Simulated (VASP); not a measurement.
The system is AlAs.

```
As Al
1.0
     0.00000    2.84914    2.84914
     2.84914    0.00000    2.84914
     2.84914    2.84914    0.00000
As Al
1 1
Direct
  0.75000 0.75000 0.75000
  0.00000 0.00000 0.00000
```

This cell differs from its parent crystal: volume scaled by 1.02.

Base run:

| Item | Value |
| --- | --- |
| Program | VASP 6.6.1 |
| Functional | r2SCAN |
| Potentials or basis | VASP PAW PBE potentials, release 64 (As, Al) |
| Cutoff | 550 eV |
| k mesh | 8 × 8 × 8 |
| Occupations | fermi-dirac, width 0.05 eV |
| Spin | no spin polarisation |

Its results: band gap on the k mesh 1.82 eV, indirect (least direct gap 2.54 eV); pressure -0.8 GPa.

After a change of settings the same cell gave: band gap on the k mesh 1.70 eV, indirect (least direct gap 2.01 eV); pressure 9.0 GPa. Which change was it?
A. functional from r2SCAN to RPBE; cutoff from 550 eV to 500 eV; dispersion from none to D4
B. functional from r2SCAN to PBE exchange alone; cutoff from 550 eV to 500 eV
C. functional from r2SCAN to PBEsol; cutoff from 550 eV to 500 eV
D. functional from r2SCAN to PBE; cutoff from 550 eV to 500 eV; dispersion from none to D3(BJ)

B.

Caveats: the PAW data sets were made with another functional, which shifts forces and pressure a little (some runs).

Cost: 6 timed runs behind this (inputs of 2 atoms) needed 15 to 38 s of wall time each (median 30 s), on one MPI rank of various AMD EPYC and Intel Xeon processors. Of these: PBEsol single point, 15 s; PBE+D3(BJ) single point, 17 s; RPBE+D4 single point, 34 s; r2SCAN single point, 38 s. The times give a sense of scale, and aren't a controlled comparison. The hosts were shared, so the times are rough.
